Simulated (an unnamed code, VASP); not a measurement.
One calculation of BiTe2, two programs

Contents of INCAR:

```
SYSTEM = BiTe2
PREC     = Accurate       ! precision mode
ENCUT    = 520            ! plane-wave cutoff, eV
EDIFF    = 1E-6           ! SCF threshold, eV
ISMEAR   = 0              ! smearing method
SIGMA    = 0.05           ! smearing width, eV
LREAL    = .False.        ! projectors in reciprocal space
LASPH    = .True.         ! aspherical terms in the spheres
NELM     = 60             ! most SCF steps
ALGO     = Normal         ! electronic algorithm
ISIF     = 2              ! what is computed and relaxed
LWAVE    = .False.        ! write WAVECAR
LCHARG   = .False.        ! write CHGCAR
LDIPOL   = .True.       
IDIPOL   = 3            
DIPOL    = 0.5 0.5 0.500
GGA      = PS             ! functional
NBANDS   = 36             ! bands
```

Contents of KPOINTS:

```
regular mesh
0
Gamma
  9 9 1
  0 0 0
```

The input POSCAR:

```
BiTe2
1.0
    4.3808388080      0.0000000000      0.0000000000
   -2.1904194040      3.7939176976      0.0000000000
    0.0000000000      0.0000000000     25.1077656495
Te Bi
4 2
Direct
    0.6666666667      0.3333333333      0.2987123627
    0.3333333333      0.6666666667      0.4476575435
    0.6666666667      0.3333333333      0.5523424565
    0.3333333333      0.6666666667      0.7012876373
    0.0000000000      0.0000000000      0.3790161249
    0.0000000000      0.0000000000      0.6209838751
```

Input for the unnamed code:

```yaml
crystal:
  lattice:
    - [4.380838808, 0.0, 0.0]
    - [-2.190419404, 3.7939176976, 0.0]
    - [0.0, 0.0, 25.1077656495]
  atoms:
    - { symbol: Te, position: [0.6666666667, 0.3333333333, 0.2987123627] }
    - { symbol: Bi, position: [0.0, 0.0, 0.3790161249] }
    - { symbol: Te, position: [0.3333333333, 0.6666666667, 0.4476575435] }
    - { symbol: Te, position: [0.6666666667, 0.3333333333, 0.5523424565] }
    - { symbol: Bi, position: [0.0, 0.0, 0.6209838751] }
    - { symbol: Te, position: [0.3333333333, 0.6666666667, 0.7012876373] }
basis:
  ecutwfc: 420
kpoints:
  mp_grid: { grid: [9, 9, 1] }
hamiltonian:
  xc: pbesol
scf:
  occupations: { method: gaussian, width: 0.05 }
output:
  forces: true
  stress: true
  eigenvalues: true
  write_density: true
  write_potential: true
  elf: true
  volumetric_format: npy
efield:
  axis: 3
  dipole_correction: true
  ramp_width: 0.04
```

Alike in both runs: task single point; functional PBEsol; k mesh 9 × 9 × 1; occupations gaussian, width 0.05 eV; no spin polarisation.

|  | VASP | unnamed code |
| --- | --- | --- |
| version | VASP 6.6.1 | unnamed code |
| potentials or method | VASP PAW PBE potentials, release 64 (Te, Bi_d) | scalar-relativistic, plane waves, PAW |
| plane-wave cutoff (eV) | 520 | 420 |
| valence electrons in the cell | 54 | 94 |

VASP gave:

* gap on the k mesh at the Fermi level (eV): none
* rms of the force components (eV/Å): 0.482

**Question.** What did the unnamed code give for the same quantities?

**Answer.** gap on the k mesh at the Fermi level (eV): none; rms of the force components (eV/Å): 0.480.

VASP's potentials were made for PBE, not for PBEsol. A gap of «none» marks a metal or a gap that the smearing closes. VASP's potentials hold 54 valence electrons a cell and the unnamed code's 94, so a difference there can come from the potentials and not from the codes.

Neither program's run includes spin-orbit coupling.

Time and hardware:

- unnamed code: 35 s of wall time on 1 thread of an AMD EPYC 7R43 (Zen 3), started by `dft run input.yaml --threads 1 --pin off --max-ram 2560MiB --backend cpu --events-out ev --progress --plain --runs-dir out`.

Each run was timed once on a shared host, so it is rough. A run may also have computed things that aren't shown. The unnamed code was a development build. These times show the scale of the cost.
